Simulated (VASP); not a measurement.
# BN (P6_3mc) in VASP: further runs

Runs on BN. Level: PBE. Tasks: single point.

Everything below comes from runs of VASP 6.6.1. Logs are shortened: lines on timing, memory, paths and dates and some standing lists are left out, and cuts for length are marked.

### Step 1. The cell of the first run

The structure is hexagonal, space group P6_3mc (No. 186). The conventional cell has a = 2.502 Å, b = 2.502 Å, c = 4.142 Å, α = 90.00°, β = 90.00°, γ = 120.00°. B (site symmetry 3m) has 4 N at 1.53 to 1.55 Å within 2.0 Å. Within 2.0 Å of N (site symmetry 3m) lie 4 B at 1.53 to 1.55 Å.

### Step 2. Single point, PBE

Input file INCAR:

```
PREC = Accurate
ENCUT = 600
EDIFF = 1E-6
ISMEAR = 0
SIGMA = 0.01
LREAL = False
LASPH = True
NELM = 120
ALGO = Normal
ISIF = 2
LWAVE = False
LCHARG = True
GGA = PE
LELF = True
LVHAR = True
NBANDS = 16
GGA_COMPAT = False
```

Input file KPOINTS:

```
regular mesh
0
Gamma
  12 12 6
```

Input file POSCAR:

```
BN
1.0
    2.5017255282      0.0000000000      0.0000000000
   -1.2508627641      2.1665574425      0.0000000000
    0.0000000000      0.0000000000      4.1422498000
B N
2 2
Direct
    0.6666666667      0.3333333333      0.0000000000
    0.3333333333      0.6666666667      0.5000000000
    0.6666666667      0.3333333333      0.3750000000
    0.3333333333      0.6666666667      0.8750000000
```

Potentials or basis: VASP PAW PBE potentials, release 64 (B, N).

Run with:

```
$ cat potpaw_PBE.64/B/POTCAR potpaw_PBE.64/N/POTCAR > POTCAR
$ mpirun -np 1 vasp_std > vasp.out
```

OUTCAR:

```text
PREC = Accurate
   ENCUT = 600
   EDIFF = 1E-6
   ISMEAR = 0
   LREAL = False
   LASPH = True
   NELM = 120
   ISIF = 2
   GGA = PE

 ion  position               nearest neighbor table
   1  0.667  0.333  0.000-   4 1.53   4 1.53   4 1.53   3 1.55
   2  0.333  0.667  0.500-   3 1.53   3 1.53   3 1.53   4 1.55
   3  0.667  0.333  0.375-   2 1.53   2 1.53   2 1.53   1 1.55
   4  0.333  0.667  0.875-   1 1.53   1 1.53   1 1.53   2 1.55

  LATTYP: Found a hexagonal cell.
 ALAT       =     2.5017255282
 C/A-ratio  =     1.6557570978

  Lattice vectors:

 A1 = (   2.5017255282,   0.0000000000,   0.0000000000)
 A2 = (  -1.2508627641,   2.1665574425,   0.0000000000)
 A3 = (   0.0000000000,   0.0000000000,   4.1422498000)

Analysis of symmetry for initial positions (statically):
=====================================================================
 Subroutine PRICEL returns:
 Original cell was already a primitive cell.

 Routine SETGRP: Setting up the symmetry group for a
 hexagonal supercell.

 Subroutine GETGRP returns: Found 12 space group operations
 (whereof  6 operations were pure point group operations)
 out of a pool of 24 trial point group operations.

The static configuration has the point symmetry C_3v.
 The point group associated with its full space group is C_6v.

Analysis of symmetry for dynamics (positions and initial velocities):
=====================================================================
 Subroutine PRICEL returns:
 Original cell was already a primitive cell.

 Routine SETGRP: Setting up the symmetry group for a
 hexagonal supercell.

 Subroutine GETGRP returns: Found 12 space group operations
 (whereof  6 operations were pure point group operations)
 out of a pool of 24 trial point group operations.

The dynamic configuration has the point symmetry C_3v.
 The point group associated with its full space group is C_6v.

 Subroutine INISYM returns: Found 12 space group operations
 (whereof  6 operations are pure point group operations),
 and found     1 'primitive' translations

----------------------------------------------------------------------------------------

                                     Primitive cell

  volume of cell :      22.4515

  direct lattice vectors                    reciprocal lattice vectors
     2.501725528  0.000000000  0.000000000     0.399724106  0.230780865  0.000000000
    -1.250862764  2.166557442  0.000000000     0.000000000  0.461561729  0.000000000
     0.000000000  0.000000000  4.142249800     0.000000000  0.000000000  0.241414702

  length of vectors
     2.501725528  2.501725166  4.142249800     0.461561663  0.461561729  0.241414702

  position of ions in fractional coordinates (direct lattice)
     0.666666667  0.333333333  0.000000000
     0.333333333  0.666666667  0.500000000
     0.666666667  0.333333333  0.375000000
     0.333333333  0.666666667  0.875000000

  ion indices of the primitive-cell ions
   primitive index   ion index
                 1           1
                 2           2
                 3           3
                 4           4

----------------------------------------------------------------------------------------

 KPOINTS: regular mesh

Automatic generation of k-mesh.
 Grid dimensions read from file:
 generate k-points for:   12   12    6

 Generating k-lattice:

  Cartesian coordinates                     Fractional coordinates (reciprocal lattice)
     0.033310342  0.019231739  0.000000000     0.083333333  0.000000000  0.000000000
     0.000000000  0.038463477  0.000000000     0.000000000  0.083333333  0.000000000
     0.000000000  0.000000000  0.040235784     0.000000000  0.000000000  0.166666667

  Length of vectors
     0.038463472  0.038463477  0.040235784

  Shift w.r.t. Gamma in fractional coordinates (k-lattice)
     0.000000000  0.000000000  0.000000000

 Subroutine IBZKPT returns following result:
 ===========================================

 Found     76 irreducible k-points:

 Following reciprocal coordinates:
            Coordinates               Weight
  0.000000  0.000000  0.000000      1.000000
  0.083333  0.000000  0.000000      6.000000
  0.166667  0.000000  0.000000      6.000000
  0.250000  0.000000  0.000000      6.000000
  0.333333  0.000000  0.000000      6.000000
  0.416667  0.000000  0.000000      6.000000
[... 16 lines left out ...]
  0.250000  0.000000  0.166667     12.000000
  0.333333  0.000000  0.166667     12.000000
 [... further k-points ...]
   k-points           NKPTS =     76   k-points in BZ     NKDIM =     76   number of bands    NBANDS=     16
   number of dos      NEDOS =    301   number of ions     NIONS =      4
   total plane-waves  NPLWV =  14400
   dimension x,y,z NGX =    20 NGY =   20 NGZ =   36
   dimension x,y,z NGXF=    40 NGYF=   40 NGZF=   72
   ions per type =               2   2
   NGX,Y,Z   is equivalent  to a cutoff of  13.29, 13.29, 14.45 a.u.
   NGXF,Y,Z  is equivalent  to a cutoff of  26.58, 26.58, 28.90 a.u.
 SYSTEM =  unknown system
   PREC   = accura    normal or accurate (medium, high low for compatibility)
   ISTART =      0    job   : 0-new  1-cont  2-samecut
   ICHARG =      2    charge: 1-file 2-atom 10-const
   ISPIN  =      1    spin polarized calculation?
   LNONCOLLINEAR =      F non collinear calculations
   LSORBIT =      F    spin-orbit coupling
   LASPH  =      T    aspherical Exc in radial PAW
   ENCUT  =  600.0 eV  44.10 Ry    6.64 a.u.   5.00  5.00  8.27*2*pi/ulx,y,z
   NELM   =    120;   NELMIN=  2; NELMDL= -5     # of ELM steps
   EDIFF  = 0.1E-05   stopping-criterion for ELM
   LREAL  =      F    real-space projection
   EDIFFG = 0.1E-04   stopping-criterion for IOM
   NSW    =      0    number of steps for IOM
   IBRION =     -1    ionic relax: 0-MD 1-quasi-New 2-CG
   NFREE  =      0    steps in history (QN), initial steepest desc. (CG)
   ISIF   =      2    stress and relaxation
   ISYM   =      2    0-nonsym 1-usesym 2-fastsym
   POTIM  = 0.5000    time-step for ionic-motion
   TEBEG  =    0.0;   TEEND  =   0.0 temperature during run
   PSTRESS=    0.0 pullay stress
   NELECT =      16.0000    total number of electrons
   NUPDOWN=      -1.0000    fix difference up-down
   EMIN   =  10.00;   EMAX   =-10.00  energy-range for DOS
   EFERMI =   0.00;   METHOD = LEGACY
   ISMEAR =     0;   SIGMA  =   0.01  broadening in eV -4-tet -1-fermi 0-gaus
   EFERMI_NEDOS =   21; number of points for ismear=-14 and -15
   IALGO  =     38    algorithm
   IMIX   =      4    mixing-type and parameters
     AMIX     =   0.40;   BMIX     =  1.00
     AMIX_MAG =   1.60;   BMIX_MAG =  1.00
  volume/ion in A,a.u.               =       5.61        37.88
  Fermi-wavevector in a.u.,A,eV,Ry     =   1.462288  2.763323 29.093131  2.138285
  Thomas-Fermi vector in A             =   2.578519
   LORBIT       =      0    0 simple, 1 ext, 2 COOP (PROOUT), +10 PAW based schemes
   GGA     = PE    functional components
   LHFCALC =     F    Hartree Fock is set to
   AEXX    =    0.0000 exact exchange contribution
   IVDW    =     0    specifies the selected vdW correction
   LEPSILON=     F    determine dielectric tensor
   LRPA    =     F    only Hartree local field effects (RPA)
 non-spin polarized calculation
 Gauss-broadening in eV      SIGMA  =   0.01
  energy-cutoff  :      600.00
  volume of cell :       22.45
 maximum number of plane-waves:       768
 NGX is ok and might be reduce to    20

 number of electron      16.0000000 magnetization

 Free energy of the ion-electron system (eV)
  ---------------------------------------------------
  ext. energy  EPLUGINS =         0.00000000
  ---------------------------------------------------
  free energy    TOTEN  =       -34.72641164 eV

  energy without entropy =      -34.72641164  energy(sigma->0) =      -34.72641164

 E-fermi :   8.3419     XC(G=0): -13.0665

 val. band max:        8.2048364321   @ k =   0.0000   0.0000   0.0000
 cond. band min:      13.3340854668   @ k =   0.3333   0.3333   0.0000
 fundamental gap:      5.1292490347
 Fermi energy:         8.3419098527

 k-point     1 :       0.0000    0.0000    0.0000
  band No.  band energies     occupation
      1     -12.7990      2.00000
      2      -8.4099      2.00000
      3      -3.2036      2.00000
      4       5.9803      2.00000
      5       5.9803      2.00000
      6       7.9415      2.00000
[... 8 lines left out ...]
     15      20.5044      0.00000
     16      25.0786      0.00000

 k-point     2 :       0.0833    0.0000    0.0000
  band No.  band energies     occupation
      1     -12.6415      2.00000
      2      -8.2876      2.00000
      3      -3.0481      2.00000
      4       5.2655      2.00000
      5       5.6798      2.00000
      6       7.6184      2.00000
[... 8 lines left out ...]
     15      20.9746      0.00000
     16      24.8195      0.00000

 k-point     3 :       0.1667    0.0000    0.0000
  band No.  band energies     occupation
      1     -12.1733      2.00000
      2      -7.9368      2.00000
      3      -2.5873      2.00000
      4       3.5408      2.00000
      5       4.9776      2.00000
      6       6.1650      2.00000
[... 8 lines left out ...]
     15      22.1977      0.00000
     16      24.0366      0.00000

 k-point     4 :       0.2500    0.0000    0.0000
  band No.  band energies     occupation
      1     -11.4110      2.00000
      2      -7.4213      2.00000
      3      -1.8430      2.00000
      4       1.4907      2.00000
      5       4.1945      2.00000
      6       4.3367      2.00000
[... 8 lines left out ...]
     15      23.7815      0.00000
     16      24.2942      0.00000
[... 324 lines left out ...]
 k-point    22 :       0.1667    0.0000    0.1667
  band No.  band energies     occupation
      1     -12.0034      2.00000
      2      -8.5141      2.00000
      3      -1.7336      2.00000
      4       3.6902      2.00000
      5       5.1151      2.00000
      6       5.7192      2.00000
[... 8 lines left out ...]
     15      21.8634      0.00000
     16      24.1078      0.00000

 k-point    23 :       0.2500    0.0000    0.1667
  band No.  band energies     occupation
      1     -11.2460      2.00000
      2      -7.9360      2.00000
      3      -1.1381      2.00000
      4       1.7118      2.00000
      5       3.8874      2.00000
      6       4.3396      2.00000
[... 8 lines left out ...]
     15      23.4251      0.00000
     16      24.4090      0.00000

 k-point    24 :       0.3333    0.0000    0.1667
  band No.  band energies     occupation
      1     -10.2393      2.00000
      2      -7.3088      2.00000
      3      -0.9831      2.00000
      4       0.5210      2.00000
      5       2.0256      2.00000
      6       3.6873      2.00000
[... 8 lines left out ...]
     15      24.9093      0.00000
     16      25.2876      0.00000

 [... further k-points ...]

------------------------ aborting loop because EDIFF is reached ----------------------------------------

  FORCE on cell =-STRESS in cart. coord.  units (eV):
  Direction    XX          YY          ZZ          XY          YZ          ZX
  --------------------------------------------------------------------------------------
  -------------------------------------------------------------------------------------
  Total        3.6616023      3.6616009      3.4957700      0.0000000      0.0000000      0.0000000
  in kB      261.2977109    261.2976101    249.4636507      0.0000000      0.0000000      0.0000000
  external PRESSURE =     257.3529906 kB  Pullay stress =       0.0000000 kB

 VOLUME and BASIS-vectors are now :
 -----------------------------------------------------------------------------
  energy-cutoff  :      600.00
  volume of cell :       22.45
      direct lattice vectors                 reciprocal lattice vectors
     2.501725528  0.000000000  0.000000000     0.399724106  0.230780865  0.000000000
    -1.250862764  2.166557442  0.000000000     0.000000000  0.461561729  0.000000000
     0.000000000  0.000000000  4.142249800     0.000000000  0.000000000  0.241414702

 POSITION                                       TOTAL-FORCE (eV/Angst)
 -----------------------------------------------------------------------------------
      1.25086      0.72219      0.00000        -0.000000      0.000000      0.097493
     -0.00000      1.44437      2.07112         0.000000     -0.000000      0.097493
      1.25086      0.72219      1.55334        -0.000000      0.000000     -0.097493
     -0.00000      1.44437      3.62447         0.000000     -0.000000     -0.097493
 -----------------------------------------------------------------------------------
    total drift:                                0.000000      0.000000     -0.000406

  FREE ENERGIE OF THE ION-ELECTRON SYSTEM (eV)
  ---------------------------------------------------
  free  energy   TOTEN  =       -34.7264116383 eV

  energy  without entropy=      -34.7264116383  energy(sigma->0) =      -34.72641164
```

It took 22 s on 1 thread of Intel Xeon (Emerald Rapids), shared host; peak memory 0.15 GiB.

What came out:

```
Free energy            : -34.7264 eV
Pressure               : 25.7 GPa
Largest force          : 0.097 eV/Å
Band gap on the k mesh : 5.13 eV (least direct gap 8.55 eV)
```

Forces in eV/Å, atoms in the order of the input:
```
B    0.000  0.000  0.097
B    0.000  0.000  0.097
N    0.000  0.000 -0.097
N    0.000  0.000 -0.097
```

Stress tensor (GPa, compression positive):
```
26.13  0.00  0.00
 0.00 26.13  0.00
 0.00  0.00 24.95
```

Levels at points of the mesh, in eV from the valence-band top:
```csv
k point,band 5,band 6,band 7,band 8,band 9,band 10,band 11,band 12
"(0.00, 0.00, 0.00)",-2.22,-0.26,0.00,0.00,8.61,8.61,8.85,10.20
"(0.50, 0.00, 0.00)",-7.19,-5.24,-4.65,-2.23,6.92,8.14,10.93,11.99
"(0.00, 0.00, 0.50)",-1.23,-1.23,-1.23,-1.23,9.99,9.99,10.22,10.22
"(0.50, 0.00, 0.50)",-3.97,-3.97,-3.73,-3.73,6.79,6.79,10.39,10.39
```

Caveat: the cell stands under pressure.

[end of part 1 of 2]
